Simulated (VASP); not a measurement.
# Bi2Se3 (R-3m) in VASP: notebook

The runs below take Bi2Se3 through single point, with PBE, r2SCAN.

Program: VASP 6.6.1. These are calculated values, not measurements. Logs are shortened: lines on timing, memory, paths and dates and some standing lists are left out, and cuts for length are marked.

**1. The cell of the first run**

It takes space group R-3m (No. 166, trigonal). Conventional cell: a = 3.977 Å, b = 3.977 Å, c = 28.092 Å, α = 90.00°, β = 90.00°, γ = 120.00°. Within 3.7 Å of Bi (site symmetry 3m) lie 6 Se at 2.80 to 2.99 Å. Se (site symmetry 3m) has 3 Bi at 2.80 Å and 3 Se at 3.27 Å within 3.7 Å. Within 4.0 Å of Se (site symmetry -3m) lie 6 Bi at 2.99 Å and 6 Se at 3.98 Å.

**2. Single point, PBE (strain -4.0%)**

File INCAR:

```
SYSTEM = Bi2Se3
PREC = Accurate
ENCUT = 520
EDIFF = 1E-7
ISMEAR = -1
SIGMA = 0.02
LREAL = .FALSE.
LASPH = .TRUE.
NELM = 80
ALGO = Normal
ISIF = 2
LWAVE = .FALSE.
LCHARG = .FALSE.
GGA = PE
NBANDS = 32
```

File KPOINTS:

```
Automatic mesh
0
G
  8 8 8
  0 0 0
```

File POSCAR:

```
Bi2Se3
1.0
    1.9883362263      1.1479664555      9.3641435680
   -1.9883362263      1.1479664555      9.3641435680
    0.0000000000     -2.2959329110      9.3641435680
Bi Se
2 3
Direct
    0.4016586861      0.4016586861      0.4016586861
    0.5983413139      0.5983413139      0.5983413139
    0.2080085987      0.2080085987      0.2080085987
    0.7919914013      0.7919914013      0.7919914013
    0.0000000000      0.0000000000      0.0000000000
```

Potentials or basis: VASP PAW PBE potentials, release 64 (Bi_d, Se).

The run is started by

```
$ cat potpaw_PBE.64/Bi_d/POTCAR potpaw_PBE.64/Se/POTCAR > POTCAR
$ mpirun -np 1 vasp_std > vasp.out
```

OUTCAR:

```text
SYSTEM = Bi2Se3
   PREC = Accurate
   ENCUT = 520
   EDIFF = 1E-7
   ISMEAR = -1
   LREAL = .FALSE.
   LASPH = .TRUE.
   NELM = 80
   ISIF = 2
   GGA = PE

 ion  position               nearest neighbor table
   1  0.402  0.402  0.402-   4 2.80   4 2.80   4 2.80   5 2.99   5 2.99   5 2.99
   2  0.598  0.598  0.598-   3 2.80   3 2.80   3 2.80   5 2.99   5 2.99   5 2.99
   3  0.208  0.208  0.208-   2 2.80   2 2.80   2 2.80
   4  0.792  0.792  0.792-   1 2.80   1 2.80   1 2.80
   5  0.000  0.000  0.000-   2 2.99   2 2.99   1 2.99   1 2.99   2 2.99   1 2.99

  LATTYP: Found a trigonal (rhomboedric) cell.
 ALAT       =     9.6414984672
 COS(alpha) =     0.9149409412

  Lattice vectors:

 A1 = (   1.9883362263,   1.1479664555,   9.3641435680)
 A2 = (  -1.9883362263,   1.1479664555,   9.3641435680)
 A3 = (   0.0000000000,  -2.2959329110,   9.3641435680)

Analysis of symmetry for initial positions (statically):
=====================================================================
 Subroutine PRICEL returns:
 Original cell was already a primitive cell.

 Routine SETGRP: Setting up the symmetry group for a
 trigonal (rhombohedral) supercell.

 Subroutine GETGRP returns: Found 12 space group operations
 (whereof 12 operations were pure point group operations)
 out of a pool of 12 trial point group operations.

The static configuration has the point symmetry D_3d.

Analysis of symmetry for dynamics (positions and initial velocities):
=====================================================================
 Subroutine PRICEL returns:
 Original cell was already a primitive cell.

 Routine SETGRP: Setting up the symmetry group for a
 trigonal (rhombohedral) supercell.

 Subroutine GETGRP returns: Found 12 space group operations
 (whereof 12 operations were pure point group operations)
 out of a pool of 12 trial point group operations.

The dynamic configuration has the point symmetry D_3d.

 Subroutine INISYM returns: Found 12 space group operations
 (whereof 12 operations are pure point group operations),
 and found     1 'primitive' translations

----------------------------------------------------------------------------------------

                                     Primitive cell

  volume of cell :     128.2444

  direct lattice vectors                    reciprocal lattice vectors
     1.988336226  1.147966455  9.364143568     0.251466524  0.145184266  0.035596777
    -1.988336226  1.147966455  9.364143568    -0.251466524  0.145184266  0.035596777
     0.000000000 -2.295932911  9.364143568     0.000000000 -0.290368531  0.035596777

  length of vectors
     9.641498467  9.641498467  9.641498467     0.292542329  0.292542329  0.292542329

  position of ions in fractional coordinates (direct lattice)
     0.401658686  0.401658686  0.401658686
     0.598341314  0.598341314  0.598341314
     0.208008599  0.208008599  0.208008599
     0.791991401  0.791991401  0.791991401
     0.000000000  0.000000000  0.000000000

  ion indices of the primitive-cell ions
   primitive index   ion index
                 1           1
                 2           2
                 3           3
                 4           4
                 5           5

----------------------------------------------------------------------------------------

 KPOINTS: Automatic mesh

Automatic generation of k-mesh.
 Grid dimensions read from file:
 generate k-points for:    8    8    8

 Generating k-lattice:

  Cartesian coordinates                     Fractional coordinates (reciprocal lattice)
     0.031433316  0.018148033  0.004449597     0.125000000 -0.000000000  0.000000000
    -0.031433316  0.018148033  0.004449597    -0.000000000  0.125000000  0.000000000
     0.000000000 -0.036296066  0.004449597     0.000000000  0.000000000  0.125000000

  Length of vectors
     0.036567791  0.036567791  0.036567791

  Shift w.r.t. Gamma in fractional coordinates (k-lattice)
     0.000000000  0.000000000  0.000000000

 Subroutine IBZKPT returns following result:
 ===========================================

 Found     65 irreducible k-points:

 Following reciprocal coordinates:
            Coordinates               Weight
  0.000000  0.000000  0.000000      1.000000
  0.125000 -0.000000 -0.000000      6.000000
  0.250000 -0.000000 -0.000000      6.000000
  0.375000 -0.000000 -0.000000      6.000000
  0.500000 -0.000000 -0.000000      3.000000
  0.125000  0.125000 -0.000000      6.000000
[... 16 lines left out ...]
  0.250000  0.125000  0.125000      6.000000
  0.375000  0.125000  0.125000      6.000000
 [... further k-points ...]
   k-points           NKPTS =     65   k-points in BZ     NKDIM =     65   number of bands    NBANDS=     32
   number of dos      NEDOS =    301   number of ions     NIONS =      5
   total plane-waves  NPLWV = 373248
   dimension x,y,z NGX =    72 NGY =   72 NGZ =   72
   dimension x,y,z NGXF=   144 NGYF=  144 NGZF=  144
   ions per type =               2   3
   NGX,Y,Z   is equivalent  to a cutoff of  12.41, 12.41, 12.41 a.u.
   NGXF,Y,Z  is equivalent  to a cutoff of  24.83, 24.83, 24.83 a.u.
 SYSTEM =  Bi2Se3
   PREC   = accura    normal or accurate (medium, high low for compatibility)
   ISTART =      0    job   : 0-new  1-cont  2-samecut
   ICHARG =      2    charge: 1-file 2-atom 10-const
   ISPIN  =      1    spin polarized calculation?
   LNONCOLLINEAR =      F non collinear calculations
   LSORBIT =      F    spin-orbit coupling
   LASPH  =      T    aspherical Exc in radial PAW
   ENCUT  =  520.0 eV  38.22 Ry    6.18 a.u.  17.93 17.93 17.93*2*pi/ulx,y,z
   NELM   =     80;   NELMIN=  2; NELMDL= -5     # of ELM steps
   EDIFF  = 0.1E-06   stopping-criterion for ELM
   LREAL  =      F    real-space projection
   EDIFFG = 0.1E-05   stopping-criterion for IOM
   NSW    =      0    number of steps for IOM
   IBRION =     -1    ionic relax: 0-MD 1-quasi-New 2-CG
   NFREE  =      0    steps in history (QN), initial steepest desc. (CG)
   ISIF   =      2    stress and relaxation
   ISYM   =      2    0-nonsym 1-usesym 2-fastsym
   POTIM  = 0.5000    time-step for ionic-motion
   TEBEG  =    0.0;   TEEND  =   0.0 temperature during run
   PSTRESS=    0.0 pullay stress
   NELECT =      48.0000    total number of electrons
   NUPDOWN=      -1.0000    fix difference up-down
   EMIN   =  10.00;   EMAX   =-10.00  energy-range for DOS
   EFERMI =   0.00;   METHOD = LEGACY
   ISMEAR =    -1;   SIGMA  =   0.02  broadening in eV -4-tet -1-fermi 0-gaus
   EFERMI_NEDOS =   21; number of points for ismear=-14 and -15
   IALGO  =     38    algorithm
   IMIX   =      4    mixing-type and parameters
     AMIX     =   0.40;   BMIX     =  1.00
     AMIX_MAG =   1.60;   BMIX_MAG =  1.00
  volume/ion in A,a.u.               =      25.65       173.09
  Fermi-wavevector in a.u.,A,eV,Ry     =   1.179802  2.229503 18.938395  1.391933
  Thomas-Fermi vector in A             =   2.316106
   LORBIT       =      0    0 simple, 1 ext, 2 COOP (PROOUT), +10 PAW based schemes
   GGA     = PE    functional components
   LHFCALC =     F    Hartree Fock is set to
   AEXX    =    0.0000 exact exchange contribution
   IVDW    =     0    specifies the selected vdW correction
   LEPSILON=     F    determine dielectric tensor
   LRPA    =     F    only Hartree local field effects (RPA)
 non-spin polarized calculation
  energy-cutoff  :      520.00
  volume of cell :      128.24
 maximum number of plane-waves:      3497
   NGX = 35   NGY = 35   NGZ = 35

 number of electron      48.0000008 magnetization

 Free energy of the ion-electron system (eV)
  ---------------------------------------------------
  ext. energy  EPLUGINS =         0.00000000
  ---------------------------------------------------
  free energy    TOTEN  =       -19.71735980 eV

  energy without entropy =      -19.71731080  energy(sigma->0) =      -19.71733530

 E-fermi :   6.5853     XC(G=0): -10.0001

 val. band max:        6.5401924842   @ k =   0.0000   0.0000   0.0000
 cond. band min:       6.6304426747   @ k =   0.0000   0.0000   0.0000
 fundamental gap:      0.0902501905
 Fermi energy:         6.5853172485

 k-point     1 :       0.0000    0.0000    0.0000
  band No.  band energies     occupation
      1     -17.0264      2.00000
      2     -17.0264      2.00000
      3     -17.0241      2.00000
      4     -17.0241      2.00000
      5     -17.0039      2.00000
      6     -17.0000      2.00000
[... 24 lines left out ...]
     31      11.6872      0.00000
     32      13.0054      0.00000

 k-point     2 :       0.1250   -0.0000   -0.0000
  band No.  band energies     occupation
      1     -17.0296      2.00000
      2     -17.0266      2.00000
      3     -17.0206      2.00000
      4     -17.0182      2.00000
      5     -17.0005      2.00000
      6     -16.9966      2.00000
[... 24 lines left out ...]
     31      11.4193      0.00000
     32      12.1017      0.00000

 k-point     3 :       0.2500   -0.0000   -0.0000
  band No.  band energies     occupation
      1     -17.0394      2.00000
      2     -17.0346      2.00000
      3     -17.0081      2.00000
      4     -17.0056      2.00000
      5     -17.0029      2.00000
      6     -16.9975      2.00000
[... 24 lines left out ...]
     31      10.6303      0.00000
     32      12.5100      0.00000

 k-point     4 :       0.3750   -0.0000   -0.0000
  band No.  band energies     occupation
      1     -17.0510      2.00000
      2     -17.0441      2.00000
      3     -17.0102      2.00000
      4     -17.0041      2.00000
      5     -17.0026      2.00000
      6     -16.9980      2.00000
[... 654 lines left out ...]
     31      11.6674      0.00000
     32      12.9383      0.00000

 k-point    23 :       0.2500    0.1250    0.1250
  band No.  band energies     occupation
      1     -17.0296      2.00000
      2     -17.0267      2.00000
      3     -17.0206      2.00000
      4     -17.0182      2.00000
      5     -17.0004      2.00000
      6     -16.9967      2.00000
[... 24 lines left out ...]
     31      11.3456      0.00000
     32      12.3363      0.00000

 k-point    24 :       0.3750    0.1250    0.1250
  band No.  band energies     occupation
      1     -17.0393      2.00000
      2     -17.0347      2.00000
      3     -17.0081      2.00000
      4     -17.0056      2.00000
      5     -17.0030      2.00000
      6     -16.9975      2.00000
[... 24 lines left out ...]
     31      10.6539      0.00000
     32      12.4724      0.00000

 [... further k-points ...]

------------------------ aborting loop because EDIFF is reached ----------------------------------------

  FORCE on cell =-STRESS in cart. coord.  units (eV):
  Direction    XX          YY          ZZ          XY          YZ          ZX
  --------------------------------------------------------------------------------------
  -------------------------------------------------------------------------------------
  Total        7.5907176      7.5907176      6.2951183      0.0000000     -0.0000000      0.0000000
  in kB       94.8320368     94.8320368     78.6459094      0.0000000     -0.0000000      0.0000000
  external PRESSURE =      89.4366610 kB  Pullay stress =       0.0000000 kB

 VOLUME and BASIS-vectors are now :
 -----------------------------------------------------------------------------
  energy-cutoff  :      520.00
  volume of cell :      128.24
      direct lattice vectors                 reciprocal lattice vectors
     1.988336226  1.147966455  9.364143568     0.251466524  0.145184266  0.035596777
    -1.988336226  1.147966455  9.364143568    -0.251466524  0.145184266  0.035596777
     0.000000000 -2.295932911  9.364143568     0.000000000 -0.290368531  0.035596777

 POSITION                                       TOTAL-FORCE (eV/Angst)
 -----------------------------------------------------------------------------------
      0.00000      0.00000     11.28357         0.000000     -0.000000     -0.133104
      0.00000      0.00000     16.80886         0.000000      0.000000      0.133104
      0.00000      0.00000      5.84347         0.000000      0.000000     -0.301490
      0.00000      0.00000     22.24896         0.000000      0.000000      0.301490
      0.00000      0.00000      0.00000         0.000000      0.000000      0.000000
 -----------------------------------------------------------------------------------
    total drift:                               -0.000000     -0.000000      0.000000

  FREE ENERGIE OF THE ION-ELECTRON SYSTEM (eV)
  ---------------------------------------------------
  free  energy   TOTEN  =       -19.7173598010 eV

  energy  without entropy=      -19.7173108030  energy(sigma->0) =      -19.71733530
```

It took 28 min on 1 thread of Intel Xeon Platinum 8488C (Sapphire Rapids), shared host; peak memory 0.81 GiB.

Results:

```
Free energy            : -19.7174 eV
Pressure               : 8.9 GPa
Largest force          : 0.301 eV/Å
Band gap on the k mesh : 0.09 eV
```

Forces in eV/Å, atoms in the order of the input:
```
Bi   0.000  0.000 -0.133
Bi   0.000  0.000  0.133
Se   0.000  0.000 -0.301
Se   0.000  0.000  0.301
Se   0.000  0.000  0.000
```

Caveat: the cell differs from its parent crystal (strain -4.0%); the cell stands under pressure; spin-orbit coupling is left out, which moves the levels of the heavy elements. A k mesh can miss the band edges.

(Part 1 of 2 ends here.)
